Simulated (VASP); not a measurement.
# MgH2 (I4_1/amd) in VASP: a series of runs

Runs on MgH2. Level: PBE. Tasks: single point.

Everything below comes from runs of VASP 6.6.1. Logs are shortened: lines on timing, memory, paths and dates and some standing lists are left out, and cuts for length are marked.

**1. The cell of the first run**

The structure is tetragonal, space group I4_1/amd (No. 141). The conventional cell has a = 3.808 Å, b = 3.808 Å, c = 9.465 Å, α = 90.00°, β = 90.00°, γ = 90.00°. Mg (site symmetry -4m2) has 6 H at 1.94 to 1.99 Å within 2.6 Å. H (site symmetry 2mm) has 3 Mg at 1.94 to 1.99 Å and 2 H at 2.49 Å within 2.6 Å.

**2. Single point, PBE**

Contents of INCAR:

```
SYSTEM = MgH2
ALGO     = Normal         ! electronic algorithm
EDIFF    = 1E-6           ! SCF threshold, eV
ENCUT    = 520            ! plane-wave cutoff, eV
GGA      = PE             ! functional
ISIF     = 2              ! what is computed and relaxed
ISMEAR   = 0              ! smearing method
LASPH    = .True.         ! aspherical terms in the spheres
LCHARG   = .False.        ! write CHGCAR
LREAL    = .False.        ! projectors in reciprocal space
LWAVE    = .False.        ! write WAVECAR
NBANDS   = 13             ! bands
NELM     = 80             ! most SCF steps
PREC     = Accurate       ! precision mode
SIGMA    = 0.02           ! smearing width, eV
```

Contents of KPOINTS:

```
k-points
0
Gamma
  8 8 8
  0 0 0
```

Contents of POSCAR:

```
MgH2
1.0
   -1.9041682961      1.9041682961      4.7322955713
    1.9041682961     -1.9041682961      4.7322955713
    1.9041682961      1.9041682961     -4.7322955713
Mg H
2 4
Direct
    0.0000000000      0.0000000000      0.0000000000
    0.7500000000      0.2500000000      0.5000000000
    0.7899169545      0.7899169545      0.0000000000
    0.9600830455      0.4600830455      0.5000000000
    0.5399169545      0.0399169545      0.5000000000
    0.2100830455      0.2100830455      0.0000000000
```

Potentials or basis: VASP PAW PBE potentials, release 64 (Mg, H).

Launch:

```
> cat potpaw_PBE.64/Mg/POTCAR potpaw_PBE.64/H/POTCAR > POTCAR
> mpirun -np 1 vasp_std > vasp.out
```

OUTCAR:

```text
SYSTEM = MgH2
   EDIFF = 1E-6
   ENCUT = 520
   GGA = PE
   ISIF = 2
   ISMEAR = 0
   LASPH = .True.
   LREAL = .False.
   NELM = 80
   PREC = Accurate

 ion  position               nearest neighbor table
   1  0.000  0.000  0.000-   5 1.94   4 1.94   5 1.94   4 1.94   3 1.99   6 1.99   2 3.04   2 3.04
                             2 3.04   2 3.04
   2  0.750  0.250  0.500-   3 1.94   6 1.94   3 1.94   6 1.94   5 1.99   4 1.99   1 3.04   1 3.04
                             1 3.04   1 3.04
   3  0.790  0.790  0.000-   2 1.94   2 1.94   1 1.99
   4  0.960  0.460  0.500-   1 1.94   1 1.94   2 1.99
   5  0.540  0.040  0.500-   1 1.94   1 1.94   2 1.99
   6  0.210  0.210  0.000-   2 1.94   2 1.94   1 1.99

  LATTYP: Found a body centered tetragonal cell.
 ALAT       =     3.8083365922
 C/A-ratio  =     2.4852296832

  Lattice vectors:

 A1 = (  -1.9041682961,   1.9041682961,   4.7322955713)
 A2 = (   1.9041682961,  -1.9041682961,   4.7322955713)
 A3 = (   1.9041682961,   1.9041682961,  -4.7322955713)

Analysis of symmetry for initial positions (statically):
=====================================================================
 Subroutine PRICEL returns:
 Original cell was already a primitive cell.

 Routine SETGRP: Setting up the symmetry group for a
 body centered tetragonal supercell.

 Subroutine GETGRP returns: Found 16 space group operations
 (whereof  8 operations were pure point group operations)
 out of a pool of 16 trial point group operations.

The static configuration has the point symmetry D_2d.
 The point group associated with its full space group is D_4h.

Analysis of symmetry for dynamics (positions and initial velocities):
=====================================================================
 Subroutine PRICEL returns:
 Original cell was already a primitive cell.

 Routine SETGRP: Setting up the symmetry group for a
 body centered tetragonal supercell.

 Subroutine GETGRP returns: Found 16 space group operations
 (whereof  8 operations were pure point group operations)
 out of a pool of 16 trial point group operations.

The dynamic configuration has the point symmetry D_2d.
 The point group associated with its full space group is D_4h.

 Subroutine INISYM returns: Found 16 space group operations
 (whereof  8 operations are pure point group operations),
 and found     1 'primitive' translations

----------------------------------------------------------------------------------------

                                     Primitive cell

  volume of cell :      68.6345
[... 113 lines left out ...]
   EFERMI_NEDOS =   21; number of points for ismear=-14 and -15
   IALGO  =     38    algorithm
   IMIX   =      4    mixing-type and parameters
     AMIX     =   0.40;   BMIX     =  1.00
     AMIX_MAG =   1.60;   BMIX_MAG =  1.00
  volume/ion in A,a.u.               =      11.44        77.19
  Fermi-wavevector in a.u.,A,eV,Ry     =   0.799694  1.511203  8.701075  0.639511
  Thomas-Fermi vector in A             =   1.906847
   LORBIT       =      0    0 simple, 1 ext, 2 COOP (PROOUT), +10 PAW based schemes
   GGA     = PE    functional components
   LHFCALC =     F    Hartree Fock is set to
   AEXX    =    0.0000 exact exchange contribution
   IVDW    =     0    specifies the selected vdW correction
   LEPSILON=     F    determine dielectric tensor
   LRPA    =     F    only Hartree local field effects (RPA)
 non-spin polarized calculation
 Gauss-broadening in eV      SIGMA  =   0.02
  energy-cutoff  :      520.00
  volume of cell :       68.63
 maximum number of plane-waves:      1864
   NGX = 21   NGY = 21   NGZ = 21

 number of electron       8.0000001 magnetization

 Free energy of the ion-electron system (eV)
  ---------------------------------------------------
  ext. energy  EPLUGINS =         0.00000000
  ---------------------------------------------------
  free energy    TOTEN  =       -17.47001886 eV

  energy without entropy =      -17.47001886  energy(sigma->0) =      -17.47001886

 E-fermi :  -0.3981     XC(G=0):  -7.8589

 val. band max:       -0.4951311092   @ k =   0.0000   0.0000   0.0000
 cond. band min:       3.0091441433   @ k =  -0.3750   0.3750   0.0000
 fundamental gap:      3.5042752524
 Fermi energy:        -0.3980988848

 k-point     1 :       0.0000    0.0000    0.0000
  band No.  band energies     occupation
      1      -7.1647      2.00000
      2      -2.4941      2.00000
      3      -2.2666      2.00000
      4      -0.4951      2.00000
      5       4.2779      0.00000
      6       6.0812      0.00000
      7       6.0812      0.00000
      8       6.5885      0.00000
      9       6.5885      0.00000
     10       7.7852      0.00000
     11       8.7992      0.00000
     12      14.0896      0.00000
     13      14.1276      0.00000
[... 354 lines left out ...]
  band No.  band energies     occupation
      1      -4.7089      2.00000
      2      -3.7264      2.00000
      3      -2.8456      2.00000
      4      -1.7847      2.00000
      5       3.0297      0.00000
      6       4.8608      0.00000
      7       5.1636      0.00000
      8       6.0641      0.00000
      9       7.6488      0.00000
     10       8.2620      0.00000
     11      11.3436      0.00000
     12      11.5897      0.00000
     13      12.3068      0.00000

 [... further k-points ...]

------------------------ aborting loop because EDIFF is reached ----------------------------------------

  FORCE on cell =-STRESS in cart. coord.  units (eV):
  Direction    XX          YY          ZZ          XY          YZ          ZX
  --------------------------------------------------------------------------------------
  -------------------------------------------------------------------------------------
  Total       -0.0901772     -0.0901772     -0.1230533      0.0000000     -0.0000000      0.0000000
  in kB       -2.1050613     -2.1050613     -2.8725090      0.0000000     -0.0000000      0.0000000
  external PRESSURE =      -2.3608772 kB  Pullay stress =       0.0000000 kB

 VOLUME and BASIS-vectors are now :
 -----------------------------------------------------------------------------
  energy-cutoff  :      520.00
  volume of cell :       68.63
      direct lattice vectors                 reciprocal lattice vectors
    -1.904168296  1.904168296  4.732295571     0.000000000  0.262581832  0.105656968
     1.904168296 -1.904168296  4.732295571     0.262581832  0.000000000  0.105656968
     1.904168296  1.904168296 -4.732295571     0.262581832  0.262581832  0.000000000

 POSITION                                       TOTAL-FORCE (eV/Angst)
 -----------------------------------------------------------------------------------
      0.00000      0.00000      0.00000        -0.000000     -0.000000      0.000000
      0.00000      1.90417      2.36615        -0.000000     -0.000000      0.000000
      0.00000      0.00000      7.47624         0.000000     -0.000000     -0.001328
      0.00000      1.90417      4.35450        -0.000000      0.000000      0.001328
      0.00000      1.90417      0.37780        -0.000000      0.000000     -0.001328
      0.00000      0.00000      1.98835         0.000000     -0.000000      0.001328
 -----------------------------------------------------------------------------------
    total drift:                                0.000000      0.000000     -0.000000

  FREE ENERGIE OF THE ION-ELECTRON SYSTEM (eV)
  ---------------------------------------------------
  free  energy   TOTEN  =       -17.4700188577 eV

  energy  without entropy=      -17.4700188577  energy(sigma->0) =      -17.47001886
```

OSZICAR:

```text
N       E                     dE             d eps       ncg     rms          rms(c)
DAV:   1    -0.121528472724E+01   -0.12153E+01   -0.29042E+03  1534   0.457E+02
DAV:   2    -0.179889786513E+02   -0.16774E+02   -0.16304E+02  1915   0.733E+01
DAV:   3    -0.188172157351E+02   -0.82824E+00   -0.82709E+00  1949   0.152E+01
DAV:   4    -0.188212536220E+02   -0.40379E-02   -0.40378E-02  1779   0.117E+00
DAV:   5    -0.188213106836E+02   -0.57062E-04   -0.57061E-04  2010   0.142E-01    0.667E+00
DAV:   6    -0.178024943751E+02    0.10188E+01   -0.63048E-01  1704   0.330E+00    0.342E+00
DAV:   7    -0.174555201434E+02    0.34697E+00   -0.92881E-01  1769   0.430E+00    0.550E-01
DAV:   8    -0.174708404255E+02   -0.15320E-01   -0.35692E-02  1709   0.909E-01    0.187E-01
DAV:   9    -0.174699333147E+02    0.90711E-03   -0.16128E-03  1919   0.180E-01    0.260E-02
DAV:  10    -0.174700348764E+02   -0.10156E-03   -0.29663E-04  1777   0.854E-02    0.278E-02
DAV:  11    -0.174700185479E+02    0.16328E-04   -0.36585E-05  1874   0.228E-02    0.240E-03
DAV:  12    -0.174700188577E+02   -0.30974E-06   -0.15085E-06  1739   0.693E-03
   1 F= -.17470019E+02 E0= -.17470019E+02  d E =-.132040E-14
```

Wall time 60 s (1 thread of Intel Xeon (Emerald Rapids), shared host); peak memory 0.26 GiB.

Results:

| Property | Result |
| --- | --- |
| Free energy | -17.4700 eV |
| Pressure | -0.2 GPa |
| Band gap on the k mesh | 3.50 eV (least direct gap 4.76 eV) |

Levels at points of the mesh, in eV from the valence-band top:
| k point | band 1 | band 2 | band 3 | band 4 | band 5 | band 6 | band 7 | band 8 | band 9 |
| --- | --- | --- | --- | --- | --- | --- | --- | --- | --- |
| (0.00, 0.00, 0.00) | -6.67 | -2.00 | -1.77 | 0.00 | 4.77 | 6.58 | 6.58 | 7.08 | 7.08 |
| (0.50, 0.00, 0.00) | -4.74 | -3.57 | -2.45 | -0.89 | 4.13 | 6.75 | 7.16 | 7.66 | 8.89 |
| (0.50, 0.50, 0.00) | -2.88 | -2.88 | -2.43 | -2.43 | 3.56 | 3.56 | 5.93 | 5.93 | 7.22 |
| (0.50, 0.50, 0.50) | -5.25 | -5.25 | -0.29 | -0.29 | 5.34 | 5.34 | 8.69 | 8.69 | 10.43 |

**3. Single point, PBE (10.75 Å³/atom)**

This run uses another cell than the first one, of 10.75 Å³/atom.

Contents of INCAR:

```
SYSTEM = MgH2
  PREC = Accurate
  ENCUT = 520
  EDIFF = 1E-7
  ISMEAR = 0
  SIGMA = 0.02
  LREAL = .FALSE.
  LASPH = .TRUE.
  NELM = 60
  ALGO = Normal
  ISIF = 2
  LWAVE = .FALSE.
  LCHARG = .FALSE.
  GGA = PE
  NBANDS = 13
```

Contents of KPOINTS:

```
regular mesh
0
G
  8 8 8
  0 0 0
```

Contents of POSCAR:

```
MgH2
1.0
   -1.8701653075      1.8701653075      4.6115867530
    1.8701653075     -1.8701653075      4.6115867530
    1.8701653075      1.8701653075     -4.6115867530
Mg H
2 4
Direct
    0.0000000000      0.0000000000      0.0000000000
    0.7500000000      0.2500000000      0.5000000000
    0.7876127281      0.7876127281      0.0000000000
    0.9623872719      0.4623872719      0.5000000000
    0.5376127281      0.0376127281      0.5000000000
    0.2123872719      0.2123872719      0.0000000000
```

Potentials or basis: VASP PAW PBE potentials, release 64 (Mg, H).

Launch:

```
> cat potpaw_PBE.64/Mg/POTCAR potpaw_PBE.64/H/POTCAR > POTCAR
> mpirun -np 1 vasp_std > vasp.out
```

It took 30 s on 1 thread of Intel Xeon 6975P-C (Granite Rapids), shared host; peak memory 0.26 GiB.

It converged, with:

```
Free energy            : -17.4375 eV
Pressure               : 2.7 GPa
Band gap on the k mesh : 3.62 eV (least direct gap 4.76 eV)
```

Forces in eV/Å, atoms in the order of the input:
```
Mg   0.000  0.000  0.000
Mg   0.000  0.000  0.000
H    0.000  0.000  0.002
H    0.000  0.000 -0.002
H    0.000  0.000  0.002
H    0.000  0.000 -0.002
```

Stress tensor (GPa, compression positive):
```
2.73 0.00 0.00
0.00 2.73 0.00
0.00 0.00 2.62
```

Levels at points of the mesh, in eV from the valence-band top:
| k point | band 1 | band 2 | band 3 | band 4 | band 5 | band 6 | band 7 | band 8 |
| --- | --- | --- | --- | --- | --- | --- | --- | --- |
| (0.00, 0.00, 0.00) | -6.92 | -1.93 | -1.82 | 0.00 | 4.76 | 6.79 | 6.79 | 7.29 |
| (0.50, 0.00, 0.00) | -4.87 | -3.72 | -2.48 | -0.94 | 4.30 | 7.00 | 7.42 | 8.10 |
| (0.50, 0.50, 0.00) | -2.95 | -2.95 | -2.49 | -2.49 | 3.62 | 3.62 | 6.18 | 6.18 |
| (0.50, 0.50, 0.50) | -5.42 | -5.42 | -0.30 | -0.30 | 5.48 | 5.48 | 8.97 | 8.97 |

A k mesh can miss the band edges.

**4. Single point, PBE (11.10 Å³/atom)**

This run uses another cell than the first one, of 11.10 Å³/atom.

Contents of INCAR:

```
  PREC = Accurate
  ENCUT = 520
  EDIFF = 1E-6
  ISMEAR = 0
  SIGMA = 0.02
  LREAL = F
  LASPH = T
  NELM = 80
  ALGO = Normal
  ISIF = 2
  LWAVE = F
  LCHARG = F
  GGA = PE
  NBANDS = 13
```

Contents of KPOINTS:

```
Automatic mesh
0
Gamma
  8 8 8
```

Contents of POSCAR:

```
MgH2
1.0
   -1.8873232719      1.8873232719      4.6726329400
    1.8873232719     -1.8873232719      4.6726329400
    1.8873232719      1.8873232719     -4.6726329400
Mg H
2 4
Direct
    0.0000000000      0.0000000000      0.0000000000
    0.7500000000      0.2500000000      0.5000000000
    0.7887635068      0.7887635068      0.0000000000
    0.9612364932      0.4612364932      0.5000000000
    0.5387635068      0.0387635068      0.5000000000
    0.2112364932      0.2112364932      0.0000000000
```

Launch:

```
> cat potpaw_PBE.64/Mg/POTCAR potpaw_PBE.64/H/POTCAR > POTCAR
> mpirun -np 1 vasp_std > vasp.out
```

Wall time 62 s (1 thread of Intel Xeon 6975P-C (Granite Rapids), shared host); peak memory 0.26 GiB.

It converged, with:

| Item | Value |
| --- | --- |
| Free energy | -17.4632 eV |
| Pressure | 1.1 GPa |
| Band gap on the k mesh | 3.59 eV (least direct gap 4.76 eV) |

Stress tensor (GPa, compression positive):
```
1.16 0.00 0.00
0.00 1.16 0.00
0.00 0.00 1.07
```

Levels at points of the mesh, in eV from the valence-band top:
```
           k point  band 2  band 3  band 4  band 5  band 6  band 7
(0.00, 0.00, 0.00)   -1.97   -1.80    0.00    4.76    6.68    6.68
(0.50, 0.00, 0.00)   -3.65   -2.47   -0.91    4.21    6.87    7.29
(0.50, 0.50, 0.00)   -2.91   -2.46   -2.46    3.59    3.59    6.05
(0.50, 0.50, 0.50)   -5.33   -0.29   -0.29    5.41    5.41    8.82
```

**5. Summary**

| cell | gap on the mesh (eV) | pressure (GPa) |
| --- | --- | --- |
| a = 5.445 Å, angles 139.1, 139.1, 59.3°, 6 atoms, atomic positions A | 3.50 | -0.2 |
| a = 5.316 Å, angles 138.8, 138.8, 59.7°, 6 atoms, atomic positions B | 3.62 | 2.7 |
| a = 5.381 Å, angles 138.9, 138.9, 59.5°, 6 atoms, atomic positions C | 3.59 | 1.1 |

Alike in all rows: task single point; level PBE; potentials or basis VASP PAW PBE potentials, release 64 (Mg, H); no spin polarisation; k mesh 8 × 8 × 8; cutoff (eV) 520; smearing gaussian 0.02 eV.

Total energies depend on the potentials used, so only differences within one code and one set of settings carry meaning.
